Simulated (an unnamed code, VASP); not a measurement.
## Si3BTe2 in VASP and in the unnamed code

```
Si B Te
1.0
     3.61800    0.00000    0.00000
     0.00000    3.61800    0.00000
     0.00000    0.00000   11.56953
Si B Te
3 1 2
Direct
  0.50000 0.50000 0.75878
  0.50000 0.50000 0.24122
  0.00000 0.00000 0.50000
  0.00000 0.00000 0.00000
  0.50000 0.50000 0.50000
  0.50000 0.50000 0.00000
```

Alike in both runs: functional PBE; k mesh 6 × 6 × 2; occupations gaussian, width 0.1 eV; no spin polarisation.

The unnamed code relaxed the structure, and its values are those at the end. VASP's run is a single point on that final structure, the one shown.

```csv
,VASP,unnamed code
version,VASP 6.6.1,unnamed code
potentials or method,"VASP PAW PBE potentials, release 64 (Si, B, Te)","scalar-relativistic, plane waves, PAW"
plane-wave cutoff (eV),520,420
valence electrons in the cell,27,47
```

|  | VASP | unnamed code | unnamed code less VASP |
| --- | --- | --- | --- |
| gap on the k mesh at the Fermi level (eV) | none | none | - |
| pressure (GPa) | -0.1 | -0.1 | -0.04 |
| rms of the force components (eV/Å) | 0.011 | 0.011 | +0.0002 |

A gap of «none» marks a metal or a gap that the smearing closes. VASP's potentials hold 27 valence electrons a cell and the unnamed code's 47, so a difference there can come from the potentials and not from the codes.

Neither program's run includes spin-orbit coupling.

Cost of the runs:

|  | VASP | unnamed code |
| --- | --- | --- |
| wall time | not given | 18 s |
| run on | 1 core | 1 thread |
| processor | Intel Xeon 6975P-C (Granite Rapids) | Intel Xeon 6975P-C (Granite Rapids) |
| launch command | `mpirun -np 1 vasp_std > vasp.out` | `dft run input.yaml --threads 1 --pin off --max-ram 2560MiB --backend cpu --events-out ev --progress --plain --runs-dir out` |

Each run was timed once on a shared host, so it is rough. The unnamed code's time covers its whole relaxation, of 5 steps. The unnamed code was a development build.
